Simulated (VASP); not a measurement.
**Sr: single point with r2SCAN**

Sr:

```xyz
1
Lattice="0.0000 3.0336 3.0336 3.0336 0.0000 3.0336 3.0336 3.0336 0.0000" Properties=species:S:1:pos:R:3 pbc="T T T"
Sr    0.0000    0.0000    0.0000
```

```yaml
Program: VASP 6.6.1
Task: single point
Functional: r2SCAN
Potentials_or_basis: VASP PAW PBE potentials, release 64 (Sr_sv)
Cutoff: 550 eV
k_mesh: 9 × 9 × 9
Occupations: fermi-dirac, width 0.03 eV
Spin: no spin polarisation
```

The pressure is 0.2 GPa.

Levels at points of the mesh, in eV from the Fermi level:
| k point | band 2 | band 3 | band 4 | band 5 | band 6 | band 7 | band 8 | band 9 |
| --- | --- | --- | --- | --- | --- | --- | --- | --- |
| (0.00, 0.00, 0.00) | -19.28 | -19.28 | -19.28 | -3.78 | 2.71 | 2.71 | 2.71 | 4.24 |

Wall time 110 s on 1 thread of Intel Xeon 8481C, with other jobs on the host, peak memory 0.22 GiB.

Caveat: the PAW data sets were made with another functional, which shifts forces and pressure a little.
